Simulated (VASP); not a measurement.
Here is a VASP 6.6.1 calculation.

INCAR

```
SYSTEM = AlCo4
PREC = Accurate
ENCUT = 520
EDIFF = 1E-6
ISMEAR = 0
SIGMA = 0.1
LREAL = .False.
LASPH = .True.
NELM = 150
ALGO = Normal
ISIF = 2
LWAVE = .False.
LCHARG = .True.
ISPIN = 2
MAGMOM = 0 3 -3 -3 -3
LORBIT = 11
LMAXMIX = 4
GGA = PE
LELF = .True.
LVHAR = .True.
NBANDS = 32
```

KPOINTS

```
regular mesh
0
Gamma
  6 6 6
  0 0 0
```

POSCAR

```
AlCo4
1.0
   -2.9272822422      2.9272822422      2.1000996936
    2.9272822422     -2.9272822422      2.1000996936
    2.9272719826      2.9272719826     -2.1000996936
Al Co
1 4
Direct
   -0.0000000063     -0.0000000063     -0.0000000126
    0.6901019451      0.6901019451      0.3802038901
    0.3098980714      0.3098980714      0.6197961429
    0.3098978905      0.6901020993     -0.0000000102
    0.6901020993      0.3098978905     -0.0000000102
```

Potentials or basis: VASP PAW PBE potentials, release 64 (Al, Co).

Run with:

```sh
$ cat potpaw_PBE.64/Al/POTCAR potpaw_PBE.64/Co/POTCAR > POTCAR
$ mpirun -np 1 vasp_std > vasp.out
```

Q: Predict the pressure.

A: -0.4 GPa.

Q: Estimate the largest force.

A: 0.016 eV/Å.

Stress tensor (GPa, compression positive):
```
-0.39 -0.01  0.00
-0.01 -0.39  0.00
 0.00  0.00 -0.28
```

Cost: the PBE single point behind this (5 atoms in its input) needed 2.3 min on one MPI rank of Intel Xeon 6975P-C (Granite Rapids). The host was shared, so the time is rough.
